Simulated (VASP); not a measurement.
AlGa3N4, 8 atoms in the cell. It takes space group Cmm2 (No. 35, orthorhombic). Conventional cell: a = 6.324 Å, b = 6.324 Å, c = 4.472 Å, α = 90.00°, β = 90.00°, γ = 90.00°. Within 2.5 Å of Al (site symmetry mm2) lie 4 N at 1.89 Å. Within 2.5 Å of Ga (site symmetry mm2) lie 4 N at 1.90 to 2.01 Å. Ga (site symmetry 2) has 4 N at 1.95 Å within 2.6 Å. Within 2.5 Å of N (site symmetry m) lie 1 Al at 1.89 Å and 3 Ga at 1.95 to 2.01 Å. N (site symmetry m) has 1 Al at 1.89 Å and 3 Ga at 1.90 to 1.95 Å within 2.5 Å.  This cell differs from its parent crystal: atom 2 (Ga) moved -0.100 Å along Cartesian [0 0 1].

```yaml
Program: VASP 6.6.1
Task: single point
Functional: LDA
Potentials_or_basis: VASP PAW LDA potentials, release 64 (Al, Ga_d, N)
Cutoff: 520 eV
k_mesh: 6 × 6 × 6
Occupations: gaussian, width 0.05 eV
Spin: no spin polarisation
Dipole_correction: no
Further_INCAR_settings: ALGO = Normal; EDIFF = 1e-06; NBANDS = 41
```

Potentials or basis: VASP PAW LDA potentials, release 64 (Al, Ga_d, N).

Run with:

```sh
$ cat potpaw_LDA.64/Al/POTCAR potpaw_LDA.64/Ga_d/POTCAR potpaw_LDA.64/N/POTCAR > POTCAR
$ mpirun -np 1 vasp_std > vasp.out
```

Hardware: 1 thread of Intel(R) Xeon(R) Platinum 8488C (Sapphire Rapids) (shared host).

How long does it take, and how much memory?

It took 3.2 min on 1 thread of Intel(R) Xeon(R) Platinum 8488C (Sapphire Rapids), on a shared host, peak memory 0.27 GiB. Counts: scf iterations 15, k points 52.
